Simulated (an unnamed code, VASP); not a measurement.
Two plane-wave programs on SrIrO3

```
Sr Ir O
1.0
     3.99805    0.00000    0.00000
     0.00000    3.99805    0.00000
     0.00000    0.00000    3.99805
Sr Ir O
1 1 3
Direct
  0.00000 0.00000 0.00000
  0.50000 0.50000 0.50000
  0.50000 0.50000 0.00000
  0.50000 0.00000 0.50000
  0.00000 0.47499 0.50000
```

Alike in both runs: task single point; functional LDA; k mesh 6 × 6 × 6; occupations fermi-dirac, width 0.05 eV; no spin polarisation.

|  | VASP | unnamed code |
| --- | --- | --- |
| version | VASP 6.6.1 | unnamed code |
| potentials or method | VASP PAW LDA potentials, release 64 (Sr_sv, Ir, O), cutoff 600 eV | plane waves, PAW |
| valence electrons in the cell | 37 | 45 |

The unnamed code gave:

- rms of the force components (eV/Å): 0.051

**Question.** What did VASP give for the same quantities?

**Answer.** rms of the force components (eV/Å): 0.058.

LDA's correlation is that of Perdew and Zunger in VASP and of Perdew and Wang (1992) in the unnamed code. Atom by atom the forces differ by 0.011 eV/Å (rms over components). VASP's potentials hold 37 valence electrons a cell and the unnamed code's 45, so a difference there can come from the potentials and not from the codes.

Spin-orbit coupling is off throughout.
